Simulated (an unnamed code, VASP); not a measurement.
## In2TeBr4: VASP beside the unnamed code

```xyz
7
Lattice="4.2493 2.4533 4.3602 -4.2493 2.4533 4.3602 0.0000 -4.9066 4.3602" Properties=species:S:1:pos:R:3 pbc="T T T"
In    0.0000    0.0000   10.2042
In    0.0000    0.0000    2.8763
Te    0.0000    0.0000    0.0000
Br    0.0000    2.4533    4.3602
Br   -2.1246   -1.2267    4.3602
Br    2.1246   -1.2267    4.3602
Br    0.0000    0.0000    6.5402
```

Alike in both runs: functional PBE; k mesh 2 × 2 × 2; occupations gaussian, width 0.15 eV; no spin polarisation.

The unnamed code relaxed the structure, and its values are those at the end. VASP's run is a single point on that final structure, the one shown.

|  | VASP | unnamed code |
| --- | --- | --- |
| version | VASP 6.6.1 | unnamed code |
| potentials or method | VASP PAW PBE potentials, release 64 (In_d, Te, Br) | scalar-relativistic, plane waves, PAW |
| plane-wave cutoff (eV) | 500 | 420 |
| valence electrons in the cell | 60 | 70 |

```tsv
	VASP	unnamed code	unnamed code less VASP
gap on the k mesh at the Fermi level (eV)	none	none	-
pressure (GPa)	0.0	0.1	+0.01
rms of the force components (eV/Å)	0.010	0.006	-0.0035
```

A gap of «none» marks a metal or a gap that the smearing closes. The functional is the same, so the differences come from potentials, cutoffs and numerics. VASP's potentials hold 60 valence electrons a cell and the unnamed code's 70, so a difference there can come from the potentials and not from the codes.

The k mesh is coarse, so the values compare programs but aren't converged. Spin-orbit coupling is off throughout.

Cost of the runs:

- unnamed code: 103 s of wall time on 1 thread of an AMD EPYC (Zen 3), started by `dft run input.yaml --threads 1 --pin off --max-ram 2560MiB --backend cpu --events-out ev --progress --plain --runs-dir out`.

Each run was timed once on a host shared with other jobs, which can slow it. The unnamed code's time covers its whole relaxation, of 8 steps. The unnamed code was a development build. These times show the scale of the cost.
